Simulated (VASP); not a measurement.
# Si4O7 (a cell with a defect) in VASP: a series of runs

Runs on Si4O7 (a cell with a defect). Level: PBE. Tasks: single point.

All numbers are computed with VASP 6.6.1; they aren't measurements. Logs are shortened: lines on timing, memory, paths and dates and some standing lists are left out, and cuts for length are marked.

## (1) The cell of the first run

The cell holds a defect, 11 atoms: a = 5.080 Å, b = 5.080 Å, c = 7.091 Å, α = 90.00°, β = 90.00°, γ = 90.00°.

## (2) Single point, PBE

The input, INCAR:

```
  PREC = Accurate
  ENCUT = 520
  EDIFF = 1E-6
  ISMEAR = 0
  SIGMA = 0.05
  LREAL = False
  LASPH = True
  NELM = 60
  ALGO = Normal
  ISIF = 2
  LWAVE = False
  LCHARG = True
  GGA = PE
  LELF = True
  LVHAR = True
  NBANDS = 40
```

The input, KPOINTS:

```
regular mesh
0
Gamma
  4 4 4
```

The input, POSCAR:

```
Si4O7
1.0
    5.0799801732      0.0000000000      0.0000000000
    0.0000000000      5.0799801732      0.0000000000
    0.0000000000      0.0000000000      7.0914769300
Si O
4 7
Direct
    0.2944292339      0.2944292339      0.0000000000
    0.2055707661      0.7944292339      0.2500000000
    0.7055707661      0.7055707661      0.5000000000
    0.7944292339      0.2055707661      0.7500000000
    0.4053663613      0.7409644515      0.4248320116
    0.7590355485      0.9053663613      0.6748320116
    0.5946336387      0.2590355485      0.9248320116
    0.7409644515      0.4053663613      0.5751679884
    0.9119883688      0.6495198555      0.3222015651
    0.2590355485      0.5946336387      0.0751679884
    0.0946336387      0.2409644515      0.8251679884
```

Potentials or basis: VASP PAW PBE potentials, release 64 (Si, O).

Started as:

```
cat potpaw_PBE.64/Si/POTCAR potpaw_PBE.64/O/POTCAR > POTCAR
mpirun -np 1 vasp_std > vasp.out
```

OUTCAR:

```text
PREC = Accurate
   ENCUT = 520
   EDIFF = 1E-6
   ISMEAR = 0
   LREAL = False
   LASPH = True
   NELM = 60
   ISIF = 2
   GGA = PE

 ion  position               nearest neighbor table
   1  0.294  0.294  0.000-  11 1.63  10 1.63   7 1.63   4 3.13   2 3.13   2 3.13   4 3.13
   2  0.206  0.794  0.250-   5 1.63  10 1.63   9 1.74   3 3.13   1 3.13   1 3.13   3 3.13
   3  0.706  0.706  0.500-   6 1.63   5 1.63   8 1.63   9 1.66   2 3.13   4 3.13   4 3.13   2 3.13

   4  0.794  0.206  0.750-   7 1.63   8 1.63   6 1.63  11 1.63   1 3.13   3 3.13   3 3.13   1 3.13

   5  0.405  0.741  0.425-   2 1.63   3 1.63
   6  0.759  0.905  0.675-   3 1.63   4 1.63
   7  0.595  0.259  0.925-   4 1.63   1 1.63
   8  0.741  0.405  0.575-   4 1.63   3 1.63
   9  0.912  0.650  0.322-   3 1.66   2 1.74
  10  0.259  0.595  0.075-   2 1.63   1 1.63
  11  0.095  0.241  0.825-   1 1.63   4 1.63

  LATTYP: Found a simple tetragonal cell.
 ALAT       =     5.0799801732
 C/A-ratio  =     1.3959654739

  Lattice vectors:

 A1 = (   5.0799801732,   0.0000000000,   0.0000000000)
 A2 = (   0.0000000000,   5.0799801732,   0.0000000000)
 A3 = (   0.0000000000,   0.0000000000,   7.0914769300)

Analysis of symmetry for initial positions (statically):
=====================================================================
 Subroutine PRICEL returns:
 Original cell was already a primitive cell.

 Routine SETGRP: Setting up the symmetry group for a
 simple tetragonal supercell.

 Subroutine GETGRP returns: Found  1 space group operations
 (whereof  1 operations were pure point group operations)
 out of a pool of 16 trial point group operations.

The static configuration has the point symmetry C_1 .

Analysis of symmetry for dynamics (positions and initial velocities):
=====================================================================
 Subroutine PRICEL returns:
 Original cell was already a primitive cell.

 Routine SETGRP: Setting up the symmetry group for a
 simple tetragonal supercell.

 Subroutine GETGRP returns: Found  1 space group operations
 (whereof  1 operations were pure point group operations)
 out of a pool of 16 trial point group operations.

The dynamic configuration has the point symmetry C_1 .

 Subroutine INISYM returns: Found  1 space group operations
 (whereof  1 operations are pure point group operations),
 and found     1 'primitive' translations

----------------------------------------------------------------------------------------

                                     Primitive cell

  volume of cell :     183.0041

  direct lattice vectors                    reciprocal lattice vectors
     5.079980173  0.000000000  0.000000000     0.196851162  0.000000000  0.000000000
     0.000000000  5.079980173  0.000000000     0.000000000  0.196851162  0.000000000
     0.000000000  0.000000000  7.091476930     0.000000000  0.000000000  0.141014349

  length of vectors
     5.079980173  5.079980173  7.091476930     0.196851162  0.196851162  0.141014349

  position of ions in fractional coordinates (direct lattice)
     0.294429234  0.294429234  0.000000000
     0.205570766  0.794429234  0.250000000
     0.705570766  0.705570766  0.500000000
     0.794429234  0.205570766  0.750000000
     0.405366361  0.740964451  0.424832012
     0.759035549  0.905366361  0.674832012
     0.594633639  0.259035549  0.924832012
     0.740964451  0.405366361  0.575167988
     0.911988369  0.649519856  0.322201565
     0.259035549  0.594633639  0.075167988
     0.094633639  0.240964451  0.825167988

  ion indices of the primitive-cell ions
   primitive index   ion index
                 1           1
                 2           2
                 3           3
                 4           4
                 5           5
                 6           6
                 7           7
                 8           8
                 9           9
                10          10
                11          11

----------------------------------------------------------------------------------------

 KPOINTS: regular mesh

Automatic generation of k-mesh.
 Grid dimensions read from file:
 generate k-points for:    4    4    4

 Generating k-lattice:

  Cartesian coordinates                     Fractional coordinates (reciprocal lattice)
     0.049212790  0.000000000  0.000000000     0.250000000  0.000000000  0.000000000
     0.000000000  0.049212790  0.000000000     0.000000000  0.250000000  0.000000000
     0.000000000  0.000000000  0.035253587     0.000000000  0.000000000  0.250000000

  Length of vectors
     0.049212790  0.049212790  0.035253587

  Shift w.r.t. Gamma in fractional coordinates (k-lattice)
     0.000000000  0.000000000  0.000000000

 Subroutine IBZKPT returns following result:
 ===========================================

 Found     36 irreducible k-points:

 Following reciprocal coordinates:
            Coordinates               Weight
  0.000000  0.000000  0.000000      1.000000
  0.250000  0.000000  0.000000      2.000000
  0.000000  0.250000  0.000000      2.000000
  0.500000  0.000000  0.000000      1.000000
  0.000000  0.500000  0.000000      1.000000
  0.250000  0.250000  0.000000      2.000000
[... 16 lines left out ...]
 -0.250000  0.500000  0.250000      2.000000
  0.500000 -0.250000  0.250000      2.000000
 [... further k-points ...]
   k-points           NKPTS =     36   k-points in BZ     NKDIM =     36   number of bands    NBANDS=     40
   number of dos      NEDOS =    301   number of ions     NIONS =     11
   total plane-waves  NPLWV =  86400
   dimension x,y,z NGX =    40 NGY =   40 NGZ =   54
   dimension x,y,z NGXF=    80 NGYF=   80 NGZF=  108
   ions per type =               4   7
   NGX,Y,Z   is equivalent  to a cutoff of  13.09, 13.09, 12.66 a.u.
   NGXF,Y,Z  is equivalent  to a cutoff of  26.18, 26.18, 25.32 a.u.
 SYSTEM =  unknown system
   PREC   = accura    normal or accurate (medium, high low for compatibility)
   ISTART =      0    job   : 0-new  1-cont  2-samecut
   ICHARG =      2    charge: 1-file 2-atom 10-const
   ISPIN  =      1    spin polarized calculation?
   LNONCOLLINEAR =      F non collinear calculations
   LSORBIT =      F    spin-orbit coupling
   LASPH  =      T    aspherical Exc in radial PAW
   ENCUT  =  520.0 eV  38.22 Ry    6.18 a.u.   9.45  9.45 13.19*2*pi/ulx,y,z
   NELM   =     60;   NELMIN=  2; NELMDL= -5     # of ELM steps
   EDIFF  = 0.1E-05   stopping-criterion for ELM
   LREAL  =      F    real-space projection
   EDIFFG = 0.1E-04   stopping-criterion for IOM
   NSW    =      0    number of steps for IOM
   IBRION =     -1    ionic relax: 0-MD 1-quasi-New 2-CG
   NFREE  =      0    steps in history (QN), initial steepest desc. (CG)
   ISIF   =      2    stress and relaxation
   ISYM   =      2    0-nonsym 1-usesym 2-fastsym
   POTIM  = 0.5000    time-step for ionic-motion
   TEBEG  =    0.0;   TEEND  =   0.0 temperature during run
   PSTRESS=    0.0 pullay stress
   NELECT =      58.0000    total number of electrons
   NUPDOWN=      -1.0000    fix difference up-down
   EMIN   =  10.00;   EMAX   =-10.00  energy-range for DOS
   EFERMI =   0.00;   METHOD = LEGACY
   ISMEAR =     0;   SIGMA  =   0.05  broadening in eV -4-tet -1-fermi 0-gaus
   EFERMI_NEDOS =   21; number of points for ismear=-14 and -15
   IALGO  =     38    algorithm
   IMIX   =      4    mixing-type and parameters
     AMIX     =   0.40;   BMIX     =  1.00
     AMIX_MAG =   1.60;   BMIX_MAG =  1.00
  volume/ion in A,a.u.               =      16.64       112.27
  Fermi-wavevector in a.u.,A,eV,Ry     =   1.116171  2.109257 16.950639  1.245837
  Thomas-Fermi vector in A             =   2.252782
   LORBIT       =      0    0 simple, 1 ext, 2 COOP (PROOUT), +10 PAW based schemes
   GGA     = PE    functional components
   LHFCALC =     F    Hartree Fock is set to
   AEXX    =    0.0000 exact exchange contribution
   IVDW    =     0    specifies the selected vdW correction
   LEPSILON=     F    determine dielectric tensor
   LRPA    =     F    only Hartree local field effects (RPA)
 non-spin polarized calculation
 Gauss-broadening in eV      SIGMA  =   0.05
  energy-cutoff  :      520.00
  volume of cell :      183.00
 maximum number of plane-waves:      4954
 NGX is ok and might be reduce to    40

 number of electron      57.9999993 magnetization

 Free energy of the ion-electron system (eV)
  ---------------------------------------------------
  ext. energy  EPLUGINS =         0.00000000
  ---------------------------------------------------
  free energy    TOTEN  =       -83.03516925 eV

  energy without entropy =      -83.03516925  energy(sigma->0) =      -83.03516925

 E-fermi :   1.5820     XC(G=0):  -7.9313

 val. band max:        1.3159990130   @ k =   0.5000   0.5000   0.5000
 cond. band min:       3.7464942707   @ k =   0.0000   0.5000   0.0000
 fundamental gap:      2.4304952577
 Fermi energy:         1.5819776595

 k-point     1 :       0.0000    0.0000    0.0000
  band No.  band energies     occupation
      1     -19.7361      2.00000
      2     -18.9560      2.00000
      3     -18.7087      2.00000
      4     -17.9867      2.00000
      5     -17.9594      2.00000
      6     -17.8617      2.00000
[... 32 lines left out ...]
     39      10.0284      0.00000
     40      10.3199      0.00000

 k-point     2 :       0.2500    0.0000    0.0000
  band No.  band energies     occupation
      1     -19.6354      2.00000
      2     -18.8893      2.00000
      3     -18.7581      2.00000
      4     -18.0920      2.00000
      5     -18.0120      2.00000
      6     -17.8641      2.00000
[... 935 lines left out ...]
     39       9.6985      0.00000
     40      10.1034      0.00000

 k-point    24 :       0.5000   -0.2500    0.2500
  band No.  band energies     occupation
      1     -19.3645      2.00000
      2     -18.9837      2.00000
      3     -18.6755      2.00000
      4     -18.3884      2.00000
      5     -18.0491      2.00000
      6     -17.8845      2.00000
[... 32 lines left out ...]
     39       9.5880      0.00000
     40      10.1794      0.00000

 [... further k-points ...]
[... 5 lines left out ...]
  --------------------------------------------------------------------------------------
  -------------------------------------------------------------------------------------
  Total       -0.5131442     -3.8968965      0.0321745     -1.2950565      2.1914608      0.9608748
  in kB       -4.4925120    -34.1168342      0.2816836    -11.3380549     19.1859609      8.4123373
  external PRESSURE =     -12.7758876 kB  Pullay stress =       0.0000000 kB

 VOLUME and BASIS-vectors are now :
 -----------------------------------------------------------------------------
  energy-cutoff  :      520.00
  volume of cell :      183.00
      direct lattice vectors                 reciprocal lattice vectors
     5.079980173  0.000000000  0.000000000     0.196851162  0.000000000  0.000000000
     0.000000000  5.079980173  0.000000000     0.000000000  0.196851162  0.000000000
     0.000000000  0.000000000  7.091476930     0.000000000  0.000000000  0.141014349

 POSITION                                       TOTAL-FORCE (eV/Angst)
 -----------------------------------------------------------------------------------
      1.49569      1.49569      0.00000        -0.338842     -1.355015      1.067745
      1.04430      4.03568      1.77287        -1.657871      0.645695     -0.656954
      3.58429      3.58429      3.54574         0.597898     -1.354834     -0.592036
      4.03568      1.04430      5.31861        -0.107745      0.490638     -0.307256
      2.05925      3.76408      3.01269         0.315307      0.439730      0.256539
      3.85589      4.59924      4.78556         0.201156     -0.114753     -0.536642
      3.02073      1.31590      6.55842         0.006119     -0.124198      0.207220
      3.76408      2.05925      4.07879        -0.555703     -0.943851      1.402590
      4.63288      3.29955      2.28488         0.965619      3.000436     -0.119569
      1.31590      3.02073      0.53305         0.596103     -0.624798     -0.634359
      0.48074      1.22409      5.85166        -0.022040     -0.059051     -0.087279
 -----------------------------------------------------------------------------------
    total drift:                                0.000326     -0.000360      0.000107

  FREE ENERGIE OF THE ION-ELECTRON SYSTEM (eV)
  ---------------------------------------------------
  free  energy   TOTEN  =       -83.0351692493 eV

  energy  without entropy=      -83.0351692493  energy(sigma->0) =      -83.03516925
```

Wall time 8 min (1 thread of Intel Xeon 8259CL, shared host); peak memory 0.38 GiB.

What came out:

* Free energy: -83.0352 eV
* Pressure: -1.3 GPa
* Largest force: 3.154 eV/Å
* Band gap on the k mesh: 2.43 eV

Forces on the atoms (eV/Å):
```
Si  -0.339 -1.355  1.068
Si  -1.658  0.646 -0.657
Si   0.598 -1.355 -0.592
Si  -0.108  0.491 -0.307
O    0.315  0.440  0.257
O    0.201 -0.115 -0.537
O    0.006 -0.124  0.207
O   -0.556 -0.944  1.403
O    0.966  3.000 -0.120
O    0.596 -0.625 -0.634
O   -0.022 -0.059 -0.087
```

Caveat: the cell differs from its parent crystal (atoms taken out, atom 9 moved -0.125 of the way to it and -0.450 Å across, host rigid).

[end of part 1 of 2]
